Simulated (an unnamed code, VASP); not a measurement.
## One calculation of In, two programs

```xyz
4
Lattice="-2.9361 2.9361 3.0430 2.9361 -2.9361 3.0430 2.9361 2.9361 -3.0430" Properties=species:S:1:pos:R:3 pbc="T T T"
In    1.1995    4.4041    0.7608
In    1.7366   -1.4680    3.8038
In    1.4680    1.7366    2.2823
In    1.4680    1.1995   -0.7608
```

Alike in both runs: task relaxation of cell and atoms; functional PBE; k mesh 4 × 4 × 4; occupations gaussian, width 0.1 eV; no spin polarisation.

```csv
,VASP,unnamed code
version,VASP 6.6.1,unnamed code
potentials or method,"VASP PAW PBE potentials, release 64 (In_d)","scalar-relativistic, plane waves, PAW"
plane-wave cutoff (eV),600,420
valence electrons in the cell,52,52
```

```csv
,VASP,unnamed code,unnamed code less VASP
"gap on the k mesh at the Fermi level, each at its own relaxed structure (eV)",none,none,-
relaxed volume (Å³/atom),27.86,27.82,-0.036
relaxed length of the cell vector where the two differ most in proportion (Å),5.251,5.249,-0.0022
```

A gap of «none» marks a metal or a gap that the smearing closes.

The k mesh is coarse, so the values compare programs but aren't converged.

Run times:

- unnamed code: 31 s of wall time on 1 thread of an Arm Neoverse V1, started by `dft run input.yaml --threads 1 --pin off --max-ram 2560MiB --backend cpu --events-out ev --progress --plain --runs-dir out`.

Each time is that of a single run on a shared host, so it is rough. The unnamed code's time covers its whole relaxation, of 7 steps. The unnamed code was a development build.
